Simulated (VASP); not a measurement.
# WSe2 (P6_3/mmc) in VASP: single point with LDA

Aim: the single point of WSe2 with LDA.

Everything below comes from runs of VASP 6.6.1. Logs are shortened: lines on timing, memory, paths and dates and some standing lists are left out, and cuts for length are marked.

**1. The cell of the first run**

It takes space group P6_3/mmc (No. 194, hexagonal). Conventional cell: a = 3.250 Å, b = 3.250 Å, c = 12.826 Å, α = 90.00°, β = 90.00°, γ = 120.00°. Within 3.3 Å of W (site symmetry -6m2) lie 6 Se at 2.51 Å and 6 W at 3.25 Å. Within 3.4 Å of Se (site symmetry 3m) lie 3 W at 2.51 Å and 7 Se at 3.25 to 3.33 Å.

**2. Single point, LDA**

Contents of INCAR:

```
ALGO     = Normal         # electronic algorithm
EDIFF    = 1E-6           # SCF threshold, eV
ENCUT    = 500            # plane-wave cutoff, eV
GGA      = CA             # functional
GGA_COMPAT= False        
ISIF     = 2              # what is computed and relaxed
ISMEAR   = 0              # smearing method
LASPH    = True           # aspherical terms in the spheres
LCHARG   = False          # write CHGCAR
LREAL    = False          # projectors in reciprocal space
LWAVE    = False          # write WAVECAR
NBANDS   = 35             # bands
NELM     = 120            # most SCF steps
PREC     = Accurate       # precision mode
SIGMA    = 0.01           # smearing width, eV
```

Contents of KPOINTS:

```
k-points
0
Gamma
  10 10 2
```

Contents of POSCAR:

```
WSe2
1.0
    3.2499273816      0.0000000283      0.0000000000
   -1.6249637153      2.8145196588      0.0000000000
    0.0000000000      0.0000000000     12.8261207742
W Se
2 4
Direct
    0.6666666667      0.3333333333      0.7500000000
    0.3333333333      0.6666666667      0.2500000000
    0.3333333333      0.6666666667      0.8799483392
    0.6666666667      0.3333333333      0.3799483392
    0.3333333333      0.6666666667      0.6200516608
    0.6666666667      0.3333333333      0.1200516608
```

Potentials or basis: VASP PAW LDA potentials, release 64 (W_sv, Se).

Command:

```sh
> cat potpaw_LDA.64/W_sv/POTCAR potpaw_LDA.64/Se/POTCAR > POTCAR
> mpirun -np 1 vasp_std > vasp.out
```

OUTCAR:

```text
EDIFF = 1E-6
   ENCUT = 500
   GGA = CA
   ISIF = 2
   ISMEAR = 0
   LASPH = True
   LREAL = False
   NELM = 120
   PREC = Accurate

 ion  position               nearest neighbor table
   1  0.667  0.333  0.750-   3 2.51   5 2.51   3 2.51   5 2.51   3 2.51   5 2.51
   2  0.333  0.667  0.250-   4 2.51   6 2.51   4 2.51   6 2.51   4 2.51   6 2.51
   3  0.333  0.667  0.880-   1 2.51   1 2.51   1 2.51
   4  0.667  0.333  0.380-   2 2.51   2 2.51   2 2.51
   5  0.333  0.667  0.620-   1 2.51   1 2.51   1 2.51
   6  0.667  0.333  0.120-   2 2.51   2 2.51   2 2.51

  LATTYP: Found a hexagonal cell.
 ALAT       =     3.2499273816
 C/A-ratio  =     3.9465868828

  Lattice vectors:

 A1 = (   3.2499273816,   0.0000000283,   0.0000000000)
 A2 = (  -1.6249637153,   2.8145196588,   0.0000000000)
 A3 = (   0.0000000000,   0.0000000000,  12.8261207742)

Analysis of symmetry for initial positions (statically):
=====================================================================
 Subroutine PRICEL returns:
 Original cell was already a primitive cell.

 Routine SETGRP: Setting up the symmetry group for a
 hexagonal supercell.

 Subroutine GETGRP returns: Found 24 space group operations
 (whereof 12 operations were pure point group operations)
 out of a pool of 24 trial point group operations.

The static configuration has the point symmetry D_3d.
 The point group associated with its full space group is D_6h.

Analysis of symmetry for dynamics (positions and initial velocities):
=====================================================================
 Subroutine PRICEL returns:
 Original cell was already a primitive cell.

 Routine SETGRP: Setting up the symmetry group for a
 hexagonal supercell.

 Subroutine GETGRP returns: Found 24 space group operations
 (whereof 12 operations were pure point group operations)
 out of a pool of 24 trial point group operations.

The dynamic configuration has the point symmetry D_3d.
 The point group associated with its full space group is D_6h.

 Subroutine INISYM returns: Found 24 space group operations
 (whereof 12 operations are pure point group operations),
 and found     1 'primitive' translations

----------------------------------------------------------------------------------------

                                     Primitive cell

  volume of cell :     117.3203

  direct lattice vectors                    reciprocal lattice vectors
     3.249927382  0.000000028  0.000000000     0.307699181  0.177650209  0.000000000
    -1.624963715  2.814519659  0.000000000    -0.000000003  0.355300412  0.000000000
     0.000000000  0.000000000 12.826120774     0.000000000  0.000000000  0.077965896

  length of vectors
     3.249927382  3.249927382 12.826120774     0.355300412  0.355300412  0.077965896

  position of ions in fractional coordinates (direct lattice)
     0.666666667  0.333333333  0.750000000
     0.333333333  0.666666667  0.250000000
     0.333333333  0.666666667  0.879948339
     0.666666667  0.333333333  0.379948339
     0.333333333  0.666666667  0.620051661
     0.666666667  0.333333333  0.120051661

  ion indices of the primitive-cell ions
   primitive index   ion index
                 1           1
                 2           2
                 3           3
                 4           4
                 5           5
                 6           6

----------------------------------------------------------------------------------------

 KPOINTS: k-points

Automatic generation of k-mesh.
 Grid dimensions read from file:
 generate k-points for:   10   10    2

 Generating k-lattice:

  Cartesian coordinates                     Fractional coordinates (reciprocal lattice)
     0.030769918  0.017765021  0.000000000     0.100000000  0.000000000  0.000000000
    -0.000000000  0.035530041  0.000000000     0.000000000  0.100000000  0.000000000
     0.000000000  0.000000000  0.038982948     0.000000000  0.000000000  0.500000000

  Length of vectors
     0.035530041  0.035530041  0.038982948

  Shift w.r.t. Gamma in fractional coordinates (k-lattice)
     0.000000000  0.000000000  0.000000000

 Subroutine IBZKPT returns following result:
 ===========================================

 Found     28 irreducible k-points:

 Following reciprocal coordinates:
            Coordinates               Weight
  0.000000  0.000000  0.000000      1.000000
  0.100000  0.000000  0.000000      6.000000
  0.200000  0.000000  0.000000      6.000000
  0.300000  0.000000  0.000000      6.000000
  0.400000 -0.000000  0.000000      6.000000
  0.500000  0.000000  0.000000      3.000000
[... 16 lines left out ...]
  0.300000  0.100000  0.500000     12.000000
  0.400000  0.100000  0.500000     12.000000
 [... further k-points ...]
   k-points           NKPTS =     28   k-points in BZ     NKDIM =     28   number of bands    NBANDS=     35
   number of dos      NEDOS =    301   number of ions     NIONS =      6
   total plane-waves  NPLWV =  55296
   dimension x,y,z NGX =    24 NGY =   24 NGZ =   96
   dimension x,y,z NGXF=    48 NGYF=   48 NGZF=  192
   ions per type =               2   4
   NGX,Y,Z   is equivalent  to a cutoff of  12.28, 12.28, 12.44 a.u.
   NGXF,Y,Z  is equivalent  to a cutoff of  24.55, 24.55, 24.89 a.u.
 SYSTEM =  unknown system
   PREC   = accura    normal or accurate (medium, high low for compatibility)
   ISTART =      0    job   : 0-new  1-cont  2-samecut
   ICHARG =      2    charge: 1-file 2-atom 10-const
   ISPIN  =      1    spin polarized calculation?
   LNONCOLLINEAR =      F non collinear calculations
   LSORBIT =      F    spin-orbit coupling
   LASPH  =      T    aspherical Exc in radial PAW
   ENCUT  =  500.0 eV  36.75 Ry    6.06 a.u.   5.93  5.93 23.38*2*pi/ulx,y,z
   NELM   =    120;   NELMIN=  2; NELMDL= -5     # of ELM steps
   EDIFF  = 0.1E-05   stopping-criterion for ELM
   LREAL  =      F    real-space projection
   EDIFFG = 0.1E-04   stopping-criterion for IOM
   NSW    =      0    number of steps for IOM
   IBRION =     -1    ionic relax: 0-MD 1-quasi-New 2-CG
   NFREE  =      0    steps in history (QN), initial steepest desc. (CG)
   ISIF   =      2    stress and relaxation
   ISYM   =      2    0-nonsym 1-usesym 2-fastsym
   POTIM  = 0.5000    time-step for ionic-motion
   TEBEG  =    0.0;   TEEND  =   0.0 temperature during run
   PSTRESS=    0.0 pullay stress
   NELECT =      52.0000    total number of electrons
   NUPDOWN=      -1.0000    fix difference up-down
   EMIN   =  10.00;   EMAX   =-10.00  energy-range for DOS
   EFERMI =   0.00;   METHOD = LEGACY
   ISMEAR =     0;   SIGMA  =   0.01  broadening in eV -4-tet -1-fermi 0-gaus
   EFERMI_NEDOS =   21; number of points for ismear=-14 and -15
   IALGO  =     38    algorithm
   IMIX   =      4    mixing-type and parameters
     AMIX     =   0.40;   BMIX     =  1.00
     AMIX_MAG =   1.60;   BMIX_MAG =  1.00
  volume/ion in A,a.u.               =      19.55       131.95
  Fermi-wavevector in a.u.,A,eV,Ry     =   1.248202  2.358760 21.197987  1.558008
  Thomas-Fermi vector in A             =   2.382299
   LORBIT       =      0    0 simple, 1 ext, 2 COOP (PROOUT), +10 PAW based schemes
   GGA     = CA    functional components
   LHFCALC =     F    Hartree Fock is set to
   AEXX    =    0.0000 exact exchange contribution
   IVDW    =     0    specifies the selected vdW correction
   LEPSILON=     F    determine dielectric tensor
   LRPA    =     F    only Hartree local field effects (RPA)
 non-spin polarized calculation
 Gauss-broadening in eV      SIGMA  =   0.01
  energy-cutoff  :      500.00
  volume of cell :      117.32
 maximum number of plane-waves:      3016
 NGX is ok and might be reduce to    24

 number of electron      51.9999989 magnetization

 Free energy of the ion-electron system (eV)
  ---------------------------------------------------
  ext. energy  EPLUGINS =         0.00000000
  ---------------------------------------------------
  free energy    TOTEN  =       -48.49102897 eV

  energy without entropy =      -48.49102897  energy(sigma->0) =      -48.49102897

 E-fermi :   6.7560     XC(G=0): -11.1915

 val. band max:        6.6621316235   @ k =   0.0000   0.0000   0.0000
 cond. band min:       7.5535938492   @ k =   0.2000   0.2000   0.0000
 fundamental gap:      0.8914622257
 Fermi energy:         6.7559683612

 k-point     1 :       0.0000    0.0000    0.0000
  band No.  band energies     occupation
      1     -67.1733      2.00000
      2     -67.1733      2.00000
      3     -31.7209      2.00000
      4     -31.7209      2.00000
      5     -31.5470      2.00000
      6     -31.5470      2.00000
[... 27 lines left out ...]
     34       9.7319      0.00000
     35      11.3134      0.00000

 k-point     2 :       0.1000    0.0000    0.0000
  band No.  band energies     occupation
      1     -67.1720      2.00000
      2     -67.1720      2.00000
      3     -31.7157      2.00000
      4     -31.7157      2.00000
      5     -31.5737      2.00000
      6     -31.5737      2.00000
[... 27 lines left out ...]
     34       9.7437      0.00000
     35      12.1647      0.00000

 k-point     3 :       0.2000    0.0000    0.0000
  band No.  band energies     occupation
      1     -67.1688      2.00000
      2     -67.1688      2.00000
      3     -31.7022      2.00000
      4     -31.7022      2.00000
      5     -31.6429      2.00000
      6     -31.6429      2.00000
[... 27 lines left out ...]
     34      10.3395      0.00000
     35      13.0807      0.00000
[... 723 lines left out ...]
 k-point    23 :       0.3000    0.1000    0.5000
  band No.  band energies     occupation
      1     -67.1626      2.00000
      2     -67.1626      2.00000
      3     -31.7626      2.00000
      4     -31.7626      2.00000
      5     -31.6760      2.00000
      6     -31.6760      2.00000
[... 27 lines left out ...]
     34      10.7743      0.00000
     35      12.5489      0.00000

 k-point    24 :       0.4000    0.1000    0.5000
  band No.  band energies     occupation
      1     -67.1603      2.00000
      2     -67.1603      2.00000
      3     -31.8059      2.00000
      4     -31.8059      2.00000
      5     -31.6666      2.00000
      6     -31.6666      2.00000
[... 27 lines left out ...]
     34      10.4835      0.00000
     35      11.5821      0.00000

 [... further k-points ...]

------------------------ aborting loop because EDIFF is reached ----------------------------------------

  FORCE on cell =-STRESS in cart. coord.  units (eV):
  Direction    XX          YY          ZZ          XY          YZ          ZX
  --------------------------------------------------------------------------------------
  -------------------------------------------------------------------------------------
  Total        0.5161707      0.5161707      0.6637210      0.0000000      0.0000000      0.0000000
  in kB        7.0490518      7.0490518      9.0640616      0.0000000      0.0000000      0.0000000
  external PRESSURE =       7.7207217 kB  Pullay stress =       0.0000000 kB

 VOLUME and BASIS-vectors are now :
 -----------------------------------------------------------------------------
  energy-cutoff  :      500.00
  volume of cell :      117.32
      direct lattice vectors                 reciprocal lattice vectors
     3.249927382  0.000000028  0.000000000     0.307699181  0.177650209  0.000000000
    -1.624963715  2.814519659  0.000000000    -0.000000003  0.355300412  0.000000000
     0.000000000  0.000000000 12.826120774     0.000000000  0.000000000  0.077965896

 POSITION                                       TOTAL-FORCE (eV/Angst)
 -----------------------------------------------------------------------------------
      1.62496      0.93817      9.61959         0.000000     -0.000000      0.000000
     -0.00000      1.87635      3.20653        -0.000000      0.000000      0.000000
     -0.00000      1.87635     11.28632         0.000000     -0.000000      0.103329
      1.62496      0.93817      4.87326         0.000000     -0.000000      0.103329
     -0.00000      1.87635      7.95286         0.000000      0.000000     -0.103329
      1.62496      0.93817      1.53980        -0.000000      0.000000     -0.103329
 -----------------------------------------------------------------------------------
    total drift:                               -0.000000      0.000000     -0.000000

  FREE ENERGIE OF THE ION-ELECTRON SYSTEM (eV)
  ---------------------------------------------------
  free  energy   TOTEN  =       -48.4910289723 eV

  energy  without entropy=      -48.4910289723  energy(sigma->0) =      -48.49102897
```

It took 81 s on 1 thread of Intel Xeon (Emerald Rapids), shared host; peak memory 0.24 GiB.

Results:

```yaml
Free_energy: -48.4910 eV
Pressure: 0.8 GPa
Largest_force: 0.103 eV/Å
Band_gap_on_the_k_mesh: 0.89 eV (least direct gap 1.87 eV)
```

Forces in eV/Å, atoms in the order of the input:
```
W    0.000  0.000  0.000
W    0.000  0.000  0.000
Se   0.000  0.000  0.103
Se   0.000  0.000  0.103
Se   0.000  0.000 -0.103
Se   0.000  0.000 -0.103
```

Stress tensor (GPa, compression positive):
```
0.70 0.00 0.00
0.00 0.70 0.00
0.00 0.00 0.91
```

Levels at points of the mesh, in eV from the valence-band top:
| k point | band 24 | band 25 | band 26 | band 27 | band 28 | band 29 |
| --- | --- | --- | --- | --- | --- | --- |
| (0.00, 0.00, 0.00) | -1.27 | -1.01 | 0.00 | 2.72 | 2.72 | 2.78 |
| (0.50, 0.00, 0.00) | -1.32 | -1.31 | -1.03 | 2.20 | 2.24 | 2.30 |
| (0.00, 0.00, 0.50) | -1.53 | -0.23 | -0.23 | 2.73 | 2.73 | 2.73 |
| (0.50, 0.00, 0.50) | -1.38 | -1.17 | -1.17 | 2.22 | 2.22 | 2.56 |

Caveat: spin-orbit coupling is left out, which moves the levels of the heavy elements. A k mesh can miss the band edges.
